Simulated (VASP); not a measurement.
# Gd (P6_3/mmc) in VASP: further runs, part 2 of 2

VASP 6.6.1.

**3. Relaxation of cell and atoms, LDA, collinear spin, antiferromagnetic start**

This run uses another cell than the first one, of 33.10 Å³/atom.

Input file INCAR:

```
SYSTEM = Gd
ALGO = Normal
EDIFF = 1E-6
EDIFFG = -0.01
ENCUT = 600
GGA = CA
IBRION = 2
ISIF = 3
ISMEAR = -1
ISPIN = 2
LASPH = .TRUE.
LCHARG = .FALSE.
LMAXMIX = 6
LORBIT = 11
LREAL = .FALSE.
LWAVE = .FALSE.
MAGMOM = 7 -7
NELM = 150
NSW = 80
PREC = Accurate
SIGMA = 0.05
```

Input file KPOINTS:

```
k-points
0
G
  10 10 6
  0 0 0
```

Input file POSCAR:

```
Gd
1.0
    3.6360007066      0.0000000000      0.0000000000
   -1.8180003533      3.1488689801      0.0000000000
    0.0000000000      0.0000000000      5.7826000000
Gd
2
Direct
    0.3333333333      0.6666666667      0.2500000000
    0.6666666667      0.3333333333      0.7500000000
```

Potentials or basis: VASP PAW PBE potentials, release 64 (Gd).

The run is started by

```bash
$ cat potpaw_PBE.64/Gd/POTCAR > POTCAR
$ mpirun -np 1 vasp_std > vasp.out
```

OUTCAR:

```text
SYSTEM = Gd
   EDIFF = 1E-6
   EDIFFG = -0.01
   ENCUT = 600
   GGA = CA
   IBRION = 2
   ISIF = 3
   ISMEAR = -1
   ISPIN = 2
   LASPH = .TRUE.
   LORBIT = 11
   LREAL = .FALSE.
   NELM = 150
   NSW = 80
   PREC = Accurate

 ion  position               nearest neighbor table
   1  0.333  0.667  0.250-
   2  0.667  0.333  0.750-

  LATTYP: Found a hexagonal cell.
 ALAT       =     3.6360007066
 C/A-ratio  =     1.5903737283

  Lattice vectors:

 A1 = (   3.6360007066,   0.0000000000,   0.0000000000)
 A2 = (  -1.8180003533,   3.1488689801,   0.0000000000)
 A3 = (   0.0000000000,   0.0000000000,   5.7826000000)

Analysis of symmetry for initial positions (statically):
=====================================================================
 Subroutine PRICEL returns:
 Original cell was already a primitive cell.

 Routine SETGRP: Setting up the symmetry group for a
 hexagonal supercell.

 Subroutine GETGRP returns: Found 24 space group operations
 (whereof 12 operations were pure point group operations)
 out of a pool of 24 trial point group operations.

The static configuration has the point symmetry D_3d.
 The point group associated with its full space group is D_6h.

Analysis of symmetry for dynamics (positions and initial velocities):
[... 194 lines left out ...]
      4     -19.3561      1.00000
      5     -19.3561      1.00000
      6     -17.4302      1.00000
[... 1300 lines left out ...]
  FREE ENERGIE OF THE ION-ELECTRON SYSTEM (eV)
  ---------------------------------------------------
  free  energy   TOTEN  =       -23.4222947284 eV

  energy  without entropy=      -23.3982254702  energy(sigma->0) =      -23.41026010

[... ionic steps 4 to 7 ...]

--------------------------------------- Ionic step        8  -------------------------------------------

 number of electron      36.0000003 magnetization       0.0000000

 number of electron      36.0000003 magnetization      -0.0000000
[... 73 lines left out ...]
 number of electron      36.0000003 magnetization      -0.0000000

 number of electron      36.0000003 magnetization       0.0000000

 Free energy of the ion-electron system (eV)
  ---------------------------------------------------
  ext. energy  EPLUGINS =         0.00000000
  ---------------------------------------------------
  free energy    TOTEN  =       -23.42256908 eV

  energy without entropy =      -23.39881976  energy(sigma->0) =      -23.41069442

 E-fermi :   3.2879     XC(G=0): -10.8566

 val. band max:        3.2843906891   @ k =   0.2000   0.1000   0.0000
 cond. band min:       3.3036303350   @ k =   0.3000   0.3000   0.5000
 fundamental gap:      0.0192396459
 Fermi energy:         3.2879219757

 spin component 1

 k-point     1 :       0.0000    0.0000    0.0000
  band No.  band energies     occupation
      1     -41.1725      1.00000
      2     -38.2912      1.00000
      3     -18.9847      1.00000
      4     -18.4158      1.00000
      5     -18.4158      1.00000
      6     -16.5498      1.00000
[... 1224 lines left out ...]
  FREE ENERGIE OF THE ION-ELECTRON SYSTEM (eV)
  ---------------------------------------------------
  free  energy   TOTEN  =       -23.4225690827 eV

  energy  without entropy=      -23.3988197641  energy(sigma->0) =      -23.41069442

 reached required accuracy - stopping structural energy minimisation

 total charge

# of ion       s       p       d       f       tot
--------------------------------------------------
    1        2.080   5.519   0.642   7.027  15.268
    2        2.080   5.519   0.642   7.027  15.268
--------------------------------------------------
tot          4.161  11.038   1.284  14.053  30.536

 magnetization (x)

# of ion       s       p       d       f       tot
--------------------------------------------------
    1        0.010  -0.049   0.174   6.740   6.876
    2       -0.010   0.049  -0.174  -6.740  -6.876
--------------------------------------------------
tot          0.000   0.000   0.000   0.000   0.000
```

Run time: 55 min. Hardware: 1 thread of Oxide Virtual Turin-like, shared host; peak memory 0.27 GiB.

Results:

```
Free energy                                           : -23.4226 eV
Relaxed volume                                        : 29.00 Å³/atom
Relaxed cell                                          : a = 3.488 Å, b = 3.488 Å, c = 5.505 Å, α = 90.00°, β = 90.00°, γ = 120.00°
Space group after relaxing (to 0.1 Å)                 : P6_3/mmc (No. 194)
Energy gained by relaxing                             : 61.4 meV/atom
Ionic steps                                           : 10
Pressure after relaxing                               : 0.0 GPa
Band gap on the k mesh                                : zero (filled and empty bands overlap)
Net moment                                            : 0.00 μB per cell
Site moments                                          : Gd +6.88, -6.88 μB
Valence electrons inside the program's atomic spheres : Gd 15.27
```

The path:
```csv
step,energy change (eV),largest force (eV/Å),pressure (GPa),volume (Å³)
1,0.0000,0.0000,-4.26,66.21
2,-0.1225,0.0000,0.01,58.13
3,-0.1225,0.0000,-0.08,58.13
4,-0.1227,0.0000,-0.12,58.12
5,-0.1227,0.0000,-0.12,58.12
6,-0.1228,0.0000,0.13,57.91
7,-0.1228,0.0000,0.32,57.97
8,-0.1227,0.0000,-0.16,58.08
9,-0.1227,0.0000,-0.42,58.02
10,-0.1228,0.0000,-0.02,57.99
```

Final structure:
```xyz
2
Lattice="3.4875 0.0000 0.0000 -1.7438 3.0203 0.0000 0.0000 0.0000 5.5055" Properties=species:S:1:pos:R:3 pbc="T T T"
Gd    0.0000    2.0135    1.3764
Gd    1.7438    1.0068    4.1291
```

Levels at points of the mesh, in eV from the Fermi level:
Spin up:
```
           k point  band 15  band 16  band 17  band 18  band 19  band 20  band 21  band 22
(0.00, 0.00, 0.00)    -4.11    -4.08    -2.16     0.41     0.53     0.59     0.59     0.67
(0.50, 0.00, 0.00)    -4.08    -1.87    -1.39    -1.11     0.51     0.55     0.59     0.66
(0.00, 0.00, 0.50)    -4.08    -3.22    -2.75     0.20     0.42     0.63     0.63     0.74
(0.50, 0.00, 0.50)    -4.08    -2.06    -1.87    -0.36     0.23     0.57     0.59     0.63
```
Spin down:
```csv
k point,band 16,band 17,band 18,band 19,band 20,band 21
"(0.00, 0.00, 0.00)",-4.08,-2.16,0.41,0.53,0.59,0.59
"(0.50, 0.00, 0.00)",-1.87,-1.39,-1.11,0.51,0.55,0.59
"(0.00, 0.00, 0.50)",-3.22,-2.75,0.20,0.42,0.63,0.63
"(0.50, 0.00, 0.50)",-2.06,-1.87,-0.36,0.23,0.57,0.59
```

Caveat: the antiferromagnetic order is the one typed at the start, and another may lie lower; the PAW data sets were made with another functional, which shifts forces and pressure a little; spin-orbit coupling is left out, which moves the levels of the heavy elements; semilocal functionals describe open f shells poorly, which spoils levels, moments and volumes. LDA usually gives volumes a few per cent too small.
